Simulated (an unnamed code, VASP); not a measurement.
**One calculation of K, two programs**

```xyz
2
Lattice="0.0000 4.4383 4.4383 4.4383 0.0000 4.4383 4.4383 4.4383 0.0000" Properties=species:S:1:pos:R:3 pbc="T T T"
K     4.4383    4.4383    4.4383
K     6.6575    6.6575    6.6575
```

Alike in both runs: task relaxation of cell and atoms; functional PBE; k mesh 12 × 12 × 12; occupations gaussian, width 0.1 eV; no spin polarisation.

```csv
,VASP,unnamed code
version,VASP 6.6.1,unnamed code
potentials or method,"VASP PAW PBE potentials, release 64 (K_sv)","scalar-relativistic, plane waves, PAW"
plane-wave cutoff (eV),600,420
valence electrons in the cell,18,18
```

The unnamed code gave:

* gap on the k mesh at the Fermi level, each at its own relaxed structure (eV): none
* relaxed volume (Å³/atom): 111.32
* relaxed length of the cell vector where the two differ most in proportion (Å): 6.803

Task: Which values does VASP return?

Result: gap on the k mesh at the Fermi level, each at its own relaxed structure (eV): none; relaxed volume (Å³/atom): 112.26; relaxed length of the cell vector where the two differ most in proportion (Å): 6.822.

A gap of «none» marks a metal or a gap that the smearing closes.

Noted on VASP's run: the volume moved by over 15 %.
